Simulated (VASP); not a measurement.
Sb, 1 atom in the cell. The structure is cubic, space group Pm-3m (No. 221). The conventional cell has a = 3.044 Å, b = 3.044 Å, c = 3.044 Å, α = 90.00°, β = 90.00°, γ = 90.00°. Sb (site symmetry m-3m) has 6 Sb at 3.04 Å within 4.0 Å.  This cell differs from its parent crystal: volume scaled by 0.9405.

| Property | Result |
| --- | --- |
| Program | VASP 6.6.1 |
| Task | single point |
| Functional | PBE |
| Potentials or basis | VASP PAW PBE potentials, release 64 (Sb) |
| Cutoff | 520 eV |
| k mesh | 13 × 13 × 13 |
| Occupations | fermi-dirac, width 0.05 eV |
| Spin | no spin polarisation |
| Dipole correction | no |
| Further INCAR settings | ALGO = Normal; EDIFF = 1e-06; NBANDS = 8 |

Potentials or basis: VASP PAW PBE potentials, release 64 (Sb).

Command:

```bash
$ cat potpaw_PBE.64/Sb/POTCAR > POTCAR
$ mpirun -np 1 vasp_std > vasp.out
```

Hardware: 1 thread of Intel(R) Xeon(R) 6975P-C (Granite Rapids), on a shared host.

Q: Estimate the wall time of this run.

A: Run time: 3.7 s on 1 thread of Intel(R) Xeon(R) 6975P-C (Granite Rapids) (shared host), peak memory 0.14 GiB. Counts: scf iterations 10, k points 84.
